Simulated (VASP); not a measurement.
# Sr2Be2Te3 (R-3m) in VASP: a series of runs

The runs below take Sr2Be2Te3 through single point, relaxation of cell and atoms, with PBE.

All numbers are computed with VASP 6.6.1; they aren't measurements. Logs are shortened: lines on timing, memory, paths and dates and some standing lists are left out, and cuts for length are marked.

## 1. The cell of the first run

The structure is trigonal, space group R-3m (No. 166). The conventional cell has a = 7.876 Å, b = 7.876 Å, c = 13.686 Å, α = 90.00°, β = 90.00°, γ = 120.00°. Within 4.7 Å of Sr (site symmetry -3m) lie 8 Be at 3.61 to 4.65 Å and 6 Te at 3.94 Å. Within 4.2 Å of Sr (site symmetry -3m) lie 6 Te at 3.22 Å and 2 Be at 3.24 Å. Within 3.3 Å of Be (site symmetry 3m) lie 3 Te at 2.47 Å and 1 Sr at 3.24 Å. Within 3.3 Å of Te (site symmetry 2/m) lie 2 Be at 2.47 Å and 2 Sr at 3.22 Å.

The cell was generated, and may not be a known phase.

## 2. Single point, PBE

The input, INCAR:

```
SYSTEM = Sr2Be2Te3
PREC = Accurate ; ENCUT = 520
EDIFF = 1E-6 ; ISMEAR = 0
SIGMA = 0.2 ; LREAL = .False.
LASPH = .True. ; NELM = 100
ALGO = Normal ; ISIF = 2
LWAVE = .False. ; LCHARG = .False.
GGA = PE ; NBANDS = 30
```

The input, KPOINTS:

```
regular mesh
0
Gamma
  3 3 3
  0 0 0
```

The input, POSCAR:

```
Sr2Be2Te3
1.0
    3.9380725771      2.2736472641      4.5620746214
   -3.9380725771      2.2736472641      4.5620746214
    0.0000000000     -4.5472945234      4.5620746237
Sr Be Te
2 2 3
Direct
    0.0000000000      0.0000000000      0.0000000000
    0.5000000000      0.5000000000      0.5000000000
    0.2634159919      0.2634159919      0.2634159919
    0.7365840081      0.7365840081      0.7365840081
    0.5000000000      0.5000000000      0.0000000000
    0.0000000000      0.5000000000      0.5000000000
    0.5000000000      0.0000000000      0.5000000000
```

Potentials or basis: VASP PAW PBE potentials, release 64 (Sr_sv, Be, Te).

Command:

```bash
$ cat potpaw_PBE.64/Sr_sv/POTCAR potpaw_PBE.64/Be/POTCAR potpaw_PBE.64/Te/POTCAR > POTCAR
$ mpirun -np 1 vasp_std > vasp.out
```

OUTCAR:

```text
SYSTEM = Sr2Be2Te3
   PREC = Accurate
   ENCUT = 520
   EDIFF = 1E-6
   ISMEAR = 0
   LREAL = .False.
   LASPH = .True.
   NELM = 100
   ISIF = 2
   GGA = PE

 ion  position               nearest neighbor table
   1  0.000  0.000  0.000-   3 3.61   4 3.61   5 3.94   5 3.94   6 3.94   6 3.94   7 3.94   7 3.94
                             2 5.09   2 5.09   2 5.09   2 5.09   2 5.09   2 5.09
   2  0.500  0.500  0.500-   5 3.22   5 3.22   7 3.22   6 3.22   7 3.22   6 3.22   3 3.24   4 3.24
                             1 5.09   1 5.09   1 5.09   1 5.09   1 5.09   1 5.09
   3  0.263  0.263  0.263-   6 2.47   7 2.47   5 2.47   2 3.24   1 3.61
   4  0.737  0.737  0.737-   6 2.47   7 2.47   5 2.47   2 3.24   1 3.61
   5  0.500  0.500  0.000-   3 2.47   4 2.47   2 3.22   2 3.22   1 3.94   1 3.94
   6  0.000  0.500  0.500-   3 2.47   4 2.47   2 3.22   2 3.22   1 3.94   1 3.94
   7  0.500  0.000  0.500-   3 2.47   4 2.47   2 3.22   2 3.22   1 3.94   1 3.94

  LATTYP: Found a trigonal (rhomboedric) cell.
 ALAT       =     6.4413051748
 COS(alpha) =     0.2524337676

  Lattice vectors:

 A1 = (   3.9380725771,   2.2736472641,   4.5620746214)
 A2 = (  -3.9380725771,   2.2736472641,   4.5620746214)
 A3 = (   0.0000000000,  -4.5472945234,   4.5620746237)

Analysis of symmetry for initial positions (statically):
=====================================================================
 Subroutine PRICEL returns:
 Original cell was already a primitive cell.

 Routine SETGRP: Setting up the symmetry group for a
 trigonal (rhombohedral) supercell.

 Subroutine GETGRP returns: Found 12 space group operations
 (whereof 12 operations were pure point group operations)
 out of a pool of 12 trial point group operations.

The static configuration has the point symmetry D_3d.

Analysis of symmetry for dynamics (positions and initial velocities):
=====================================================================
 Subroutine PRICEL returns:
 Original cell was already a primitive cell.

 Routine SETGRP: Setting up the symmetry group for a
 trigonal (rhombohedral) supercell.

 Subroutine GETGRP returns: Found 12 space group operations
 (whereof 12 operations were pure point group operations)
 out of a pool of 12 trial point group operations.

The dynamic configuration has the point symmetry D_3d.

 Subroutine INISYM returns: Found 12 space group operations
 (whereof 12 operations are pure point group operations),
 and found     1 'primitive' translations

----------------------------------------------------------------------------------------

                                     Primitive cell

  volume of cell :     245.0871

  direct lattice vectors                    reciprocal lattice vectors
     3.938072577  2.273647264  4.562074621     0.126965664  0.073303660  0.073066173
    -3.938072577  2.273647264  4.562074621    -0.126965664  0.073303660  0.073066173
     0.000000000 -4.547294523  4.562074624     0.000000000 -0.146607321  0.073066173

  length of vectors
     6.441305175  6.441305175  6.441305175     0.163805898  0.163805898  0.163805898

  position of ions in fractional coordinates (direct lattice)
     0.000000000  0.000000000  0.000000000
     0.500000000  0.500000000  0.500000000
     0.263415992  0.263415992  0.263415992
     0.736584008  0.736584008  0.736584008
     0.500000000  0.500000000  0.000000000
     0.000000000  0.500000000  0.500000000
     0.500000000  0.000000000  0.500000000

  ion indices of the primitive-cell ions
   primitive index   ion index
                 1           1
                 2           2
                 3           3
                 4           4
                 5           5
                 6           6
                 7           7

----------------------------------------------------------------------------------------

 KPOINTS: regular mesh

Automatic generation of k-mesh.
 Grid dimensions read from file:
 generate k-points for:    3    3    3

 Generating k-lattice:

  Cartesian coordinates                     Fractional coordinates (reciprocal lattice)
     0.042321888  0.024434553  0.024355391     0.333333333 -0.000000000  0.000000000
    -0.042321888  0.024434553  0.024355391    -0.000000000  0.333333333  0.000000000
     0.000000000 -0.048869107  0.024355391     0.000000000  0.000000000  0.333333333

  Length of vectors
     0.054601966  0.054601966  0.054601966

  Shift w.r.t. Gamma in fractional coordinates (k-lattice)
     0.000000000  0.000000000  0.000000000

 Subroutine IBZKPT returns following result:
 ===========================================

 Found      6 irreducible k-points:

 Following reciprocal coordinates:
            Coordinates               Weight
  0.000000  0.000000  0.000000      1.000000
  0.333333  0.000000  0.000000      6.000000
  0.333333  0.333333  0.000000      6.000000
 -0.333333  0.333333  0.000000      6.000000
  0.333333  0.333333  0.333333      2.000000
[... 42 lines left out ...]
  Thomas-Fermi vector in A             =   2.033353
   LORBIT       =      0    0 simple, 1 ext, 2 COOP (PROOUT), +10 PAW based schemes
   GGA     = PE    functional components
   LHFCALC =     F    Hartree Fock is set to
   AEXX    =    0.0000 exact exchange contribution
   IVDW    =     0    specifies the selected vdW correction
   LEPSILON=     F    determine dielectric tensor
   LRPA    =     F    only Hartree local field effects (RPA)
 non-spin polarized calculation
 Gauss-broadening in eV      SIGMA  =   0.20
  energy-cutoff  :      520.00
  volume of cell :      245.09
 maximum number of plane-waves:      6656
   NGX = 23   NGY = 23   NGZ = 23

 number of electron      42.0000002 magnetization

 Free energy of the ion-electron system (eV)
  ---------------------------------------------------
  ext. energy  EPLUGINS =         0.00000000
  ---------------------------------------------------
  free energy    TOTEN  =       -22.95729934 eV

  energy without entropy =      -22.93252541  energy(sigma->0) =      -22.94491238

 E-fermi :   3.4094     XC(G=0):  -7.9215

 val. band max:        3.2662965101   @ k =   0.3333   0.3333   0.0000
 cond. band min:       3.6806948840   @ k =   0.3333   0.3333   0.0000
 fundamental gap:      0.4143983739
 Fermi energy:         3.4093678440

 k-point     1 :       0.0000    0.0000    0.0000
  band No.  band energies     occupation
      1     -33.8191      2.00000
      2     -32.4495      2.00000
      3     -15.7549      2.00000
      4     -15.7549      2.00000
      5     -15.7104      2.00000
      6     -14.5714      2.00000
[... 22 lines left out ...]
     29       5.7749      0.00000
     30       6.4729      0.00000

 k-point     2 :       0.3333    0.0000    0.0000
  band No.  band energies     occupation
      1     -33.8191      2.00000
      2     -32.4495      2.00000
      3     -15.7555      2.00000
      4     -15.7550      2.00000
      5     -15.7106      2.00000
      6     -14.5796      2.00000
[... 22 lines left out ...]
     29       6.4950      0.00000
     30       6.5553      0.00000

 k-point     3 :       0.3333    0.3333    0.0000
  band No.  band energies     occupation
      1     -33.8191      2.00000
      2     -32.4495      2.00000
      3     -15.7554      2.00000
      4     -15.7554      2.00000
      5     -15.7108      2.00000
      6     -14.5864      2.00000
[... 22 lines left out ...]
     29       6.4915      0.00000
     30       6.6599      0.00000

 k-point     4 :      -0.3333    0.3333    0.0000
  band No.  band energies     occupation
      1     -33.8191      2.00000
      2     -32.4495      2.00000
      3     -15.7556      2.00000
      4     -15.7554      2.00000
      5     -15.7108      2.00000
      6     -14.5863      2.00000
[... 22 lines left out ...]
     29       6.5007      0.00000
     30       6.5318      0.00000

 k-point     5 :       0.3333    0.3333    0.3333
  band No.  band energies     occupation
      1     -33.8191      2.00000
      2     -32.4496      2.00000
      3     -15.7552      2.00000
      4     -15.7552      2.00000
      5     -15.7110      2.00000
      6     -14.5930      2.00000
[... 22 lines left out ...]
     29       6.3155      0.00000
     30       6.3155      0.00000

 k-point     6 :      -0.3333    0.3333    0.3333
  band No.  band energies     occupation
      1     -33.8191      2.00000
      2     -32.4496      2.00000
      3     -15.7557      2.00000
      4     -15.7553      2.00000
      5     -15.7110      2.00000
      6     -14.5926      2.00000
[... 22 lines left out ...]
     29       6.5663      0.00000
     30       6.6265      0.00000

------------------------ aborting loop because EDIFF is reached ----------------------------------------

  FORCE on cell =-STRESS in cart. coord.  units (eV):
  Direction    XX          YY          ZZ          XY          YZ          ZX
  --------------------------------------------------------------------------------------
  -------------------------------------------------------------------------------------
  Total       -0.2127075     -0.2127075      0.2042609      0.0000000      0.0000000      0.0000000
  in kB       -1.3905064     -1.3905064      1.3352892      0.0000000      0.0000000      0.0000000
  external PRESSURE =      -0.4819079 kB  Pullay stress =       0.0000000 kB

 VOLUME and BASIS-vectors are now :
 -----------------------------------------------------------------------------
  energy-cutoff  :      520.00
  volume of cell :      245.09
      direct lattice vectors                 reciprocal lattice vectors
     3.938072577  2.273647264  4.562074621     0.126965664  0.073303660  0.073066173
    -3.938072577  2.273647264  4.562074621    -0.126965664  0.073303660  0.073066173
     0.000000000 -4.547294523  4.562074624     0.000000000 -0.146607321  0.073066173

 POSITION                                       TOTAL-FORCE (eV/Angst)
 -----------------------------------------------------------------------------------
      0.00000      0.00000      0.00000        -0.000000      0.000000     -0.000000
      0.00000      0.00000      6.84311         0.000000      0.000000     -0.000000
      0.00000      0.00000      3.60517        -0.000000     -0.000000     -0.041912
      0.00000      0.00000     10.08105        -0.000000      0.000000      0.041912
      0.00000      2.27365      4.56207         0.000000      0.000000     -0.000000
     -1.96904     -1.13682      4.56207        -0.000000      0.000000     -0.000000
      1.96904     -1.13682      4.56207        -0.000000     -0.000000     -0.000000
 -----------------------------------------------------------------------------------
    total drift:                                0.000000      0.000000     -0.000000

  FREE ENERGIE OF THE ION-ELECTRON SYSTEM (eV)
  ---------------------------------------------------
  free  energy   TOTEN  =       -22.9572993425 eV

  energy  without entropy=      -22.9325254137  energy(sigma->0) =      -22.94491238
```

Wall time 66 s (1 thread of Intel Xeon Platinum 8259CL at 2.50GHz (Skylake/Cascade Lake), shared host); peak memory 0.33 GiB.

What came out:

* Free energy: -22.9573 eV
* Pressure: 0.0 GPa
* Largest force: 0.042 eV/Å
* Band gap on the k mesh: zero (bands 21 and 22 overlap by 0.12 eV)

Forces on the atoms (eV/Å):
```
Sr   0.000  0.000  0.000
Sr   0.000  0.000  0.000
Be   0.000  0.000 -0.042
Be   0.000  0.000  0.042
Te   0.000  0.000  0.000
Te   0.000  0.000  0.000
Te   0.000  0.000  0.000
```

Caveat: semilocal functionals underestimate gaps, and a narrow one can read as zero; spin-orbit coupling is left out, which moves the levels of the heavy elements.

## 3. Relaxation of cell and atoms, PBE

This run uses another cell than the first one, of 21.86 Å³/atom.

The input, INCAR:

```
SYSTEM = Sr2Be2Te3
PREC = Accurate ; ENCUT = 600
EDIFF = 1E-6 ; ISMEAR = 0
SIGMA = 0.2 ; LREAL = .FALSE.
LASPH = .TRUE. ; NELM = 80
ALGO = Normal ; ISIF = 3
LWAVE = .FALSE. ; LCHARG = .FALSE.
GGA = PE ; IBRION = 2
NSW = 36 ; EDIFFG = -0.08
```

The input, KPOINTS:

```
regular mesh
0
G
  3 3 3
  0 0 0
```

The input, POSCAR:

```
Sr2Be2Te3
1.0
    3.0331271300      1.7511767700      4.8024220500
   -3.0331271300      1.7511767700      4.8024220500
    0.0000000000     -3.5023535300      4.8024220500
Sr Be Te
2 2 3
Direct
    0.0000000000      0.0000000000      0.0000000000
    0.5000000000      0.5000000000      0.5000000000
    0.2207063300      0.2207063300      0.2207063300
    0.7792936700      0.7792936700      0.7792936700
    0.5000000000      0.5000000000      0.0000000000
    0.0000000000      0.5000000000      0.5000000000
    0.5000000000      0.0000000000      0.5000000000
```

Potentials or basis: VASP PAW PBE potentials, release 64 (Sr_sv, Be, Te).

Command:

```bash
$ cat potpaw_PBE.64/Sr_sv/POTCAR potpaw_PBE.64/Be/POTCAR potpaw_PBE.64/Te/POTCAR > POTCAR
$ mpirun -np 1 vasp_std > vasp.out
```

It took 19 min on 1 thread of Intel Xeon Platinum 8259CL at 2.50GHz (Skylake/Cascade Lake), shared host; peak memory 0.35 GiB.

Results (log left out):

* Free energy: -22.9478 eV
* Relaxed volume: 35.02 Å³/atom
* Relaxed cell: a = 6.442 Å, b = 6.442 Å, c = 6.442 Å, α = 75.37°, β = 75.37°, γ = 75.37°
* Space group after relaxing (to 0.1 Å): R-3m (No. 166)
* Energy gained by relaxing: 821.1 meV/atom
* Ionic steps: 28
* Pressure after relaxing: -0.1 GPa
* Largest force after relaxing: 0.016 eV/Å
* Band gap on the k mesh: zero (bands 21 and 22 overlap by 0.09 eV)

Forces in eV/Å, atoms in the order of the input:
```
Sr   0.000  0.000  0.000
Sr   0.000  0.000  0.000
Be   0.000  0.000  0.016
Be   0.000  0.000 -0.016
Te   0.000  0.000  0.000
Te   0.000  0.000  0.000
Te   0.000  0.000  0.000
```

Stress tensor (GPa, compression positive):
```
-0.19  0.00  0.00
 0.00 -0.19  0.00
 0.00  0.00  0.04
```

Step by step:
```tsv
step	energy change (eV)	largest force (eV/Å)	pressure (GPa)	volume (Å³)
1	0.0000	1.9376	26.36	153.05
2	-3.7806	0.3644	-2.98	247.31
3	-4.0581	0.0013	0.43	216.95
4	-4.0625	0.0579	-0.10	220.54
5	-4.0621	0.0345	0.11	219.03
6	-4.0793	0.0817	0.21	218.96
7	-4.1306	0.2847	0.58	218.58
8	-4.2536	0.8066	1.44	217.13
9	-4.3150	1.8920	3.77	211.25
10	-4.3669	1.5577	2.85	213.68
11	-4.3584	1.7028	3.23	212.71
12	-4.3611	1.7126	3.23	212.78
13	-4.3688	1.7412	3.23	212.97
14	-4.3823	1.7961	3.23	213.35
15	-4.4005	1.8963	3.24	214.06
16	-4.3941	2.0602	3.29	215.28
17	-4.4042	1.9909	3.26	214.75
18	-4.4295	1.9834	3.14	215.43
19	-4.5020	1.9603	2.79	217.48
20	-4.6326	1.9110	2.11	221.60
21	-4.8371	1.7942	0.90	229.97
22	-5.0267	1.4786	-1.02	247.20
23	-5.1369	1.3506	-0.91	246.17
24	-5.4098	0.9688	-0.52	243.04
25	-5.6939	0.2361	0.65	236.63
26	-5.7075	0.0174	1.12	234.71
27	-5.7441	0.0148	0.26	241.73
28	-5.7477	0.0158	-0.12	245.16
```

Final structure:
```xyz
7
Lattice="3.9381 2.2737 4.5632 -3.9381 2.2737 4.5632 0.0000 -4.5474 4.5632" Properties=species:S:1:pos:R:3 pbc="T T T"
Sr    0.0000    0.0000    0.0000
Sr    0.0000    0.0000    6.8448
Be    0.0000    0.0000    3.5908
Be    0.0000    0.0000   10.0989
Te    0.0000    2.2737    4.5632
Te   -1.9691   -1.1368    4.5632
Te    1.9691   -1.1368    4.5632
```

Levels at points of the mesh, in eV from the Fermi level:
```tsv
k point	band 17	band 18	band 19	band 20	band 21	band 22	band 23	band 24	band 25
(0.00, 0.00, 0.00)	-2.68	-1.45	-1.23	-1.23	-0.93	-0.24	0.80	0.80	1.43
```

Caveat: the k points lie up to 0.34 Å⁻¹ apart in the final cell; the volume moved by over 15 % at a fixed basis, so the end points are rough; semilocal functionals underestimate gaps, and a narrow one can read as zero; spin-orbit coupling is left out, which moves the levels of the heavy elements.

## 4. Single point, PBE

This run uses another cell than the first one, of 29.44 Å³/atom.

The input, INCAR:

```
SYSTEM = Sr2Be2Te3
PREC = Accurate ; ENCUT = 600
EDIFF = 1E-6 ; ISMEAR = 0
SIGMA = 0.2 ; LREAL = .False.
LASPH = .True. ; NELM = 120
ALGO = Normal ; ISIF = 2
LWAVE = .False. ; LCHARG = .False.
GGA = PE ; NBANDS = 30
GGA_COMPAT = .False.
```

The input, KPOINTS:

```
Automatic mesh
0
Gamma
  3 3 3
  0 0 0
```

The input, POSCAR:

```
Sr2Be2Te3
1.0
    3.3251721187      1.9197890178      5.3796662037
   -3.3251721187      1.9197890178      5.3796662037
    0.0000000000     -3.8395780357      5.3796662037
Sr Be Te
2 2 3
Direct
    0.8224073432      0.8224073432      0.8224073432
    0.1775926568      0.1775926568      0.1775926568
    0.0000000000      0.0000000000      0.0000000000
    0.5000000000      0.5000000000      0.5000000000
    0.5000000000      0.0000000000      0.5000000000
    0.5000000000      0.5000000000      0.0000000000
    0.0000000000      0.5000000000      0.5000000000
```

Command:

```bash
$ cat potpaw_PBE.64/Sr_sv/POTCAR potpaw_PBE.64/Be/POTCAR potpaw_PBE.64/Te/POTCAR > POTCAR
$ mpirun -np 1 vasp_std > vasp.out
```

Wall time 1.9 min (1 thread of Intel Xeon (Emerald Rapids), shared host); peak memory 0.41 GiB.

It converged, with:

```
Free energy            : -18.1872 eV
Pressure               : 0.3 GPa
Largest force          : 0.064 eV/Å
Band gap on the k mesh : zero (bands 21 and 22 overlap by 1.03 eV)
```

Forces in eV/Å, atoms in the order of the input:
```
Sr   0.000  0.000  0.064
Sr   0.000  0.000 -0.064
Be   0.000  0.000  0.000
Be   0.000  0.000  0.000
Te   0.000  0.000  0.000
Te   0.000  0.000  0.000
Te   0.000  0.000  0.000
```

Stress tensor (GPa, compression positive):
```
 0.43  0.00  0.00
 0.00  0.43  0.00
 0.00  0.00 -0.09
```

Levels at points of the mesh, in eV from the Fermi level:
```tsv
k point	band 19	band 20	band 21	band 22	band 23	band 24
(0.00, 0.00, 0.00)	-2.26	0.55	0.90	1.29	1.29	1.35
```

Caveat: the k points lie up to 0.39 Å⁻¹ apart, too coarse for converged energies and pressures of a metal; spin-orbit coupling is left out, which moves the levels of the heavy elements.

## 5. The runs side by side

| task | cell | cutoff (eV) | gap on the mesh (eV) | pressure (GPa) | largest force (eV/Å) |
| --- | --- | --- | --- | --- | --- |
| single point | a = 6.441 Å, angles 75.4°, 7 atoms, atomic positions A | 520 | none | 0.0 | 0.04 |
| relaxation of cell and atoms | relaxed from a = 5.944 Å, angles 61.4°, 7 atoms, atomic positions B | 600 | none | -0.1 | 0.02 |
| single point | a = 6.609 Å, angles 60.4°, 7 atoms, atomic positions C | 600 | none | 0.3 | 0.06 |

Alike in all rows: level PBE; potentials or basis VASP PAW PBE potentials, release 64 (Sr_sv, Be, Te); no spin polarisation; k mesh 3 × 3 × 3; smearing gaussian 0.2 eV.

Caveats: some runs use coarse meshes; spin-orbit coupling is left out, which moves the levels of the heavy elements; semilocal functionals underestimate gaps, and a narrow one can read as zero (at least some runs); the volume moved by over 15 % at a fixed basis, so the end points are rough (at least some runs).

Absolute energies hang on the potentials; compare differences alone.

The gap in the log of VASP goes by the Fermi energy; the results here count the filled bands.